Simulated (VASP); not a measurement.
# Hf2Pb (Fm-3m) in VASP: further runs

Hf2Pb is run at these levels: PBE; tasks: single point.

All numbers are computed with VASP 6.6.1; they aren't measurements. Logs are shortened: lines on timing, memory, paths and dates and some standing lists are left out, and cuts for length are marked.

## (1) The cell of the first run

It takes space group Fm-3m (No. 225, cubic). Conventional cell: a = 6.495 Å, b = 6.495 Å, c = 6.495 Å, α = 90.00°, β = 90.00°, γ = 90.00°. Within 3.7 Å of Hf (site symmetry -43m) lie 4 Pb at 2.81 Å and 6 Hf at 3.25 Å. Within 3.7 Å of Pb (site symmetry m-3m) lie 8 Hf at 2.81 Å.

## (2) Single point, PBE

Contents of INCAR:

```
PREC     = Accurate       # precision mode
ENCUT    = 500            # plane-wave cutoff, eV
EDIFF    = 1E-6           # SCF threshold, eV
ISMEAR   = 0              # smearing method
SIGMA    = 0.1            # smearing width, eV
LREAL    = F              # projectors in reciprocal space
LASPH    = T              # aspherical terms in the spheres
NELM     = 120            # most SCF steps
ALGO     = Normal         # electronic algorithm
ISIF     = 2              # what is computed and relaxed
LWAVE    = F              # write WAVECAR
LCHARG   = F              # write CHGCAR
GGA      = PE             # functional
NBANDS   = 24             # bands
GGA_COMPAT= F
```

Contents of KPOINTS:

```
regular mesh
0
Gamma
  6 6 6
```

Contents of POSCAR:

```
Hf2Pb
1.0
    0.0000000000      3.2475703060      3.2475703060
    3.2475703060      0.0000000000      3.2475703060
    3.2475703060      3.2475703060      0.0000000000
Hf Pb
2 1
Direct
    0.2500000000      0.2500000000      0.2500000000
    0.7500000000      0.7500000000      0.7500000000
    0.0000000000      0.0000000000      0.0000000000
```

Potentials or basis: VASP PAW PBE potentials, release 64 (Hf_pv, Pb_d).

The run is started by

```
$ cat potpaw_PBE.64/Hf_pv/POTCAR potpaw_PBE.64/Pb_d/POTCAR > POTCAR
$ mpirun -np 1 vasp_std > vasp.out
```

OUTCAR:

```text
PREC = Accurate
   ENCUT = 500
   EDIFF = 1E-6
   ISMEAR = 0
   LREAL = F
   LASPH = T
   NELM = 120
   ISIF = 2
   GGA = PE

 ion  position               nearest neighbor table
   1  0.250  0.250  0.250-   3 2.81   3 2.81   3 2.81   3 2.81   2 3.25   2 3.25   2 3.25   2 3.25
                             2 3.25   2 3.25
   2  0.750  0.750  0.750-   3 2.81   3 2.81   3 2.81   3 2.81   1 3.25   1 3.25   1 3.25   1 3.25
                             1 3.25   1 3.25
   3  0.000  0.000  0.000-   2 2.81   2 2.81   2 2.81   1 2.81   2 2.81   1 2.81   1 2.81   1 2.81

  LATTYP: Found a face centered cubic cell.
 ALAT       =     6.4951406120

  Lattice vectors:

 A1 = (   0.0000000000,   3.2475703060,   3.2475703060)
 A2 = (   3.2475703060,   0.0000000000,   3.2475703060)
 A3 = (   3.2475703060,   3.2475703060,   0.0000000000)

Analysis of symmetry for initial positions (statically):
=====================================================================
 Subroutine PRICEL returns:
 Original cell was already a primitive cell.

 Routine SETGRP: Setting up the symmetry group for a
 face centered cubic supercell.

 Subroutine GETGRP returns: Found 48 space group operations
 (whereof 48 operations were pure point group operations)
 out of a pool of 48 trial point group operations.

The static configuration has the point symmetry O_h .

Analysis of symmetry for dynamics (positions and initial velocities):
=====================================================================
 Subroutine PRICEL returns:
 Original cell was already a primitive cell.

 Routine SETGRP: Setting up the symmetry group for a
 face centered cubic supercell.

 Subroutine GETGRP returns: Found 48 space group operations
 (whereof 48 operations were pure point group operations)
 out of a pool of 48 trial point group operations.

The dynamic configuration has the point symmetry O_h .

 Subroutine INISYM returns: Found 48 space group operations
 (whereof 48 operations are pure point group operations),
 and found     1 'primitive' translations

----------------------------------------------------------------------------------------

                                     Primitive cell

  volume of cell :      68.5024

  direct lattice vectors                    reciprocal lattice vectors
     0.000000000  3.247570306  3.247570306    -0.153961255  0.153961255  0.153961255
     3.247570306  0.000000000  3.247570306     0.153961255 -0.153961255  0.153961255
     3.247570306  3.247570306  0.000000000     0.153961255  0.153961255 -0.153961255

  length of vectors
     4.592757972  4.592757972  4.592757972     0.266668716  0.266668716  0.266668716

  position of ions in fractional coordinates (direct lattice)
     0.250000000  0.250000000  0.250000000
     0.750000000  0.750000000  0.750000000
     0.000000000  0.000000000  0.000000000

  ion indices of the primitive-cell ions
   primitive index   ion index
                 1           1
                 2           2
                 3           3

----------------------------------------------------------------------------------------

 KPOINTS: regular mesh

Automatic generation of k-mesh.
 Grid dimensions read from file:
 generate k-points for:    6    6    6

 Generating k-lattice:

  Cartesian coordinates                     Fractional coordinates (reciprocal lattice)
    -0.025660209  0.025660209  0.025660209     0.166666667  0.000000000  0.000000000
     0.025660209 -0.025660209  0.025660209     0.000000000  0.166666667  0.000000000
     0.025660209  0.025660209 -0.025660209     0.000000000  0.000000000  0.166666667

  Length of vectors
     0.044444786  0.044444786  0.044444786

  Shift w.r.t. Gamma in fractional coordinates (k-lattice)
     0.000000000  0.000000000  0.000000000

 Subroutine IBZKPT returns following result:
 ===========================================

 Found     16 irreducible k-points:

 Following reciprocal coordinates:
            Coordinates               Weight
  0.000000  0.000000  0.000000      1.000000
  0.166667  0.000000  0.000000      8.000000
  0.333333  0.000000  0.000000      8.000000
  0.500000  0.000000  0.000000      4.000000
  0.166667  0.166667  0.000000      6.000000
  0.333333  0.166667  0.000000     24.000000
[... 8 lines left out ...]
 -0.333333  0.333333  0.166667     24.000000
 -0.333333  0.500000  0.166667     12.000000
   k-points           NKPTS =     16   k-points in BZ     NKDIM =     16   number of bands    NBANDS=     24
   number of dos      NEDOS =    301   number of ions     NIONS =      3
   total plane-waves  NPLWV =  46656
   dimension x,y,z NGX =    36 NGY =   36 NGZ =   36
   dimension x,y,z NGXF=    72 NGYF=   72 NGZF=   72
   ions per type =               2   1
   NGX,Y,Z   is equivalent  to a cutoff of  13.03, 13.03, 13.03 a.u.
   NGXF,Y,Z  is equivalent  to a cutoff of  26.06, 26.06, 26.06 a.u.
 SYSTEM =  unknown system
   PREC   = accura    normal or accurate (medium, high low for compatibility)
   ISTART =      0    job   : 0-new  1-cont  2-samecut
   ICHARG =      2    charge: 1-file 2-atom 10-const
   ISPIN  =      1    spin polarized calculation?
   LNONCOLLINEAR =      F non collinear calculations
   LSORBIT =      F    spin-orbit coupling
   LASPH  =      T    aspherical Exc in radial PAW
   ENCUT  =  500.0 eV  36.75 Ry    6.06 a.u.   8.37  8.37  8.37*2*pi/ulx,y,z
   NELM   =    120;   NELMIN=  2; NELMDL= -5     # of ELM steps
   EDIFF  = 0.1E-05   stopping-criterion for ELM
   LREAL  =      F    real-space projection
   EDIFFG = 0.1E-04   stopping-criterion for IOM
   NSW    =      0    number of steps for IOM
   IBRION =     -1    ionic relax: 0-MD 1-quasi-New 2-CG
   NFREE  =      0    steps in history (QN), initial steepest desc. (CG)
   ISIF   =      2    stress and relaxation
   ISYM   =      2    0-nonsym 1-usesym 2-fastsym
   POTIM  = 0.5000    time-step for ionic-motion
   TEBEG  =    0.0;   TEEND  =   0.0 temperature during run
   PSTRESS=    0.0 pullay stress
   NELECT =      34.0000    total number of electrons
   NUPDOWN=      -1.0000    fix difference up-down
   EMIN   =  10.00;   EMAX   =-10.00  energy-range for DOS
   EFERMI =   0.00;   METHOD = LEGACY
   ISMEAR =     0;   SIGMA  =   0.10  broadening in eV -4-tet -1-fermi 0-gaus
   EFERMI_NEDOS =   21; number of points for ismear=-14 and -15
   IALGO  =     38    algorithm
   IMIX   =      4    mixing-type and parameters
     AMIX     =   0.40;   BMIX     =  1.00
     AMIX_MAG =   1.60;   BMIX_MAG =  1.00
  volume/ion in A,a.u.               =      22.83       154.09
  Fermi-wavevector in a.u.,A,eV,Ry     =   1.296182  2.449428 22.858974  1.680087
  Thomas-Fermi vector in A             =   2.427654
   LORBIT       =      0    0 simple, 1 ext, 2 COOP (PROOUT), +10 PAW based schemes
   GGA     = PE    functional components
   LHFCALC =     F    Hartree Fock is set to
   AEXX    =    0.0000 exact exchange contribution
   IVDW    =     0    specifies the selected vdW correction
   LEPSILON=     F    determine dielectric tensor
   LRPA    =     F    only Hartree local field effects (RPA)
 non-spin polarized calculation
 Gauss-broadening in eV      SIGMA  =   0.10
  energy-cutoff  :      500.00
  volume of cell :       68.50
 maximum number of plane-waves:      1807
 NGX is ok and might be reduce to    36

 number of electron      34.0000003 magnetization

 Free energy of the ion-electron system (eV)
  ---------------------------------------------------
  ext. energy  EPLUGINS =         0.00000000
  ---------------------------------------------------
  free energy    TOTEN  =       -21.49029841 eV

  energy without entropy =      -21.47535842  energy(sigma->0) =      -21.48282841

 E-fermi :   6.5931     XC(G=0): -11.1797

 val. band max:        6.5655925653   @ k =  -0.3333   0.3333   0.1667
 cond. band min:       6.7102878091   @ k =  -0.3333   0.3333   0.1667
 fundamental gap:      0.1446952438
 Fermi energy:         6.5930748547

 k-point     1 :       0.0000    0.0000    0.0000
  band No.  band energies     occupation
      1     -24.3211      2.00000
      2     -24.3211      2.00000
      3     -24.3211      2.00000
      4     -24.0335      2.00000
      5     -24.0335      2.00000
      6     -24.0335      2.00000
[... 16 lines left out ...]
     23      12.3853      0.00000
     24      12.3853      0.00000

 k-point     2 :       0.1667    0.0000    0.0000
  band No.  band energies     occupation
      1     -24.3025      2.00000
      2     -24.3025      2.00000
      3     -24.3017      2.00000
      4     -24.0609      2.00000
      5     -24.0536      2.00000
      6     -24.0536      2.00000
[... 16 lines left out ...]
     23      10.5566      0.00000
     24      10.5566      0.00000

 k-point     3 :       0.3333    0.0000    0.0000
  band No.  band energies     occupation
      1     -24.2540      2.00000
      2     -24.2514      2.00000
      3     -24.2514      2.00000
      4     -24.1242      2.00000
      5     -24.1078      2.00000
      6     -24.1078      2.00000
[... 16 lines left out ...]
     23       9.0547      0.00000
     24      11.1980      0.00000

 k-point     4 :       0.5000    0.0000    0.0000
  band No.  band energies     occupation
      1     -24.2037      2.00000
      2     -24.1845      2.00000
      3     -24.1845      2.00000
      4     -24.1821      2.00000
      5     -24.1762      2.00000
      6     -24.1762      2.00000
[... 16 lines left out ...]
     23       8.4658      0.00000
     24      12.5212      0.00000

 k-point     5 :       0.1667    0.1667    0.0000
  band No.  band energies     occupation
      1     -24.3280      2.00000
      2     -24.3280      2.00000
      3     -24.2354      2.00000
      4     -24.1307      2.00000
      5     -24.0275      2.00000
      6     -24.0275      2.00000
[... 235 lines left out ...]
 k-point    14 :       0.5000    0.3333    0.1667
  band No.  band energies     occupation
      1     -24.3561      2.00000
      2     -24.3060      2.00000
      3     -24.2583      2.00000
      4     -24.1046      2.00000
      5     -24.0691      2.00000
      6     -24.0065      2.00000
[... 16 lines left out ...]
     23      10.1661      0.00000
     24      11.6498      0.00000

 k-point    15 :      -0.3333    0.3333    0.1667
  band No.  band energies     occupation
      1     -24.3626      2.00000
      2     -24.3459      2.00000
      3     -24.1838      2.00000
      4     -24.1808      2.00000
      5     -24.0206      2.00000
      6     -24.0109      2.00000
[... 16 lines left out ...]
     23       9.5691      0.00000
     24      12.3826      0.00000

 k-point    16 :      -0.3333    0.5000    0.1667
  band No.  band energies     occupation
      1     -24.3983      2.00000
      2     -24.3624      2.00000
      3     -24.2658      2.00000
      4     -24.0963      2.00000
      5     -24.0010      2.00000
      6     -23.9785      2.00000
[... 16 lines left out ...]
     23      10.2224      0.00000
     24      12.3794      0.00000

------------------------ aborting loop because EDIFF is reached ----------------------------------------

  FORCE on cell =-STRESS in cart. coord.  units (eV):
  Direction    XX          YY          ZZ          XY          YZ          ZX
  --------------------------------------------------------------------------------------
  -------------------------------------------------------------------------------------
  Total        6.9557662      6.9557662      6.9557662      0.0000000      0.0000000      0.0000000
  in kB      162.6858868    162.6858868    162.6858868      0.0000000      0.0000000      0.0000000
  external PRESSURE =     162.6858868 kB  Pullay stress =       0.0000000 kB

 VOLUME and BASIS-vectors are now :
 -----------------------------------------------------------------------------
  energy-cutoff  :      500.00
  volume of cell :       68.50
      direct lattice vectors                 reciprocal lattice vectors
     0.000000000  3.247570306  3.247570306    -0.153961255  0.153961255  0.153961255
     3.247570306  0.000000000  3.247570306     0.153961255 -0.153961255  0.153961255
     3.247570306  3.247570306  0.000000000     0.153961255  0.153961255 -0.153961255

 POSITION                                       TOTAL-FORCE (eV/Angst)
 -----------------------------------------------------------------------------------
      1.62379      1.62379      1.62379        -0.000000     -0.000000     -0.000000
      4.87136      4.87136      4.87136         0.000000      0.000000      0.000000
      0.00000      0.00000      0.00000         0.000000     -0.000000      0.000000
 -----------------------------------------------------------------------------------
    total drift:                                0.000000      0.000000      0.000000

  FREE ENERGIE OF THE ION-ELECTRON SYSTEM (eV)
  ---------------------------------------------------
  free  energy   TOTEN  =       -21.4902984064 eV

  energy  without entropy=      -21.4753584172  energy(sigma->0) =      -21.48282841
```

It took 37 s on 1 thread of Intel Xeon 8481C, shared host; peak memory 0.21 GiB.

What came out:

```yaml
Free_energy: -21.4903 eV
Pressure: 16.3 GPa
Band_gap_on_the_k_mesh: zero (bands 17 and 18 overlap by 1.15 eV)
```

Caveat: the cell stands under pressure; spin-orbit coupling is left out, which moves the levels of the heavy elements.

## (3) Single point, PBE

This run uses another cell than the first one, of 26.14 Å³/atom.

Contents of INCAR:

```
ALGO = Normal
EDIFF = 1E-6
ENCUT = 500
GGA = PE
GGA_COMPAT = False
ISIF = 2
ISMEAR = 0
LASPH = True
LCHARG = True
LELF = True
LREAL = False
LVHAR = True
LWAVE = False
NBANDS = 24
NELM = 120
PREC = Accurate
SIGMA = 0.1
```

Contents of KPOINTS:

```
k-points
0
Gamma
  4 4 4
```

Contents of POSCAR:

```
Hf2Pb
1.0
    0.0000000000      3.3972391934      3.3972391934
    3.3972391934      0.0000000000      3.3972391934
    3.3972391934      3.3972391934      0.0000000000
Hf Pb
2 1
Direct
    0.2500000000      0.2500000000      0.2500000000
    0.7500000000      0.7500000000      0.7500000000
    0.0000000000      0.0000000000      0.0000000000
```

Potentials or basis: VASP PAW PBE potentials, release 64 (Hf_pv, Pb_d).

The run is started by

```
$ cat potpaw_PBE.64/Hf_pv/POTCAR potpaw_PBE.64/Pb_d/POTCAR > POTCAR
$ mpirun -np 1 vasp_std > vasp.out
```

Wall time 18 s (1 thread of Intel Xeon (Emerald Rapids), shared host); peak memory 0.21 GiB.

The run converged. Its results:

```yaml
Free_energy: -21.8920 eV
Pressure: -0.6 GPa
Band_gap_on_the_k_mesh: zero (bands 17 and 18 overlap by 0.88 eV)
```

Levels at points of the mesh, in eV from the Fermi level:
```tsv
k point	band 13	band 14	band 15	band 16	band 17	band 18	band 19	band 20	band 21	band 22
(0.00, 0.00, 0.00)	-2.95	-2.95	-2.95	-1.10	-1.10	0.27	3.50	3.50	3.50	4.74
(0.50, 0.00, 0.00)	-4.61	-2.26	-2.26	0.11	0.11	0.35	0.57	1.06	1.06	1.54
(0.50, 0.50, 0.00)	-5.16	-1.63	-1.63	-1.44	-1.28	-0.77	1.57	1.57	2.05	2.05
```

Caveat: the k points lie up to 0.40 Å⁻¹ apart, too coarse for converged energies and pressures of a metal; spin-orbit coupling is left out, which moves the levels of the heavy elements.

The gap in the log of VASP goes by the Fermi energy; the results here count the filled bands.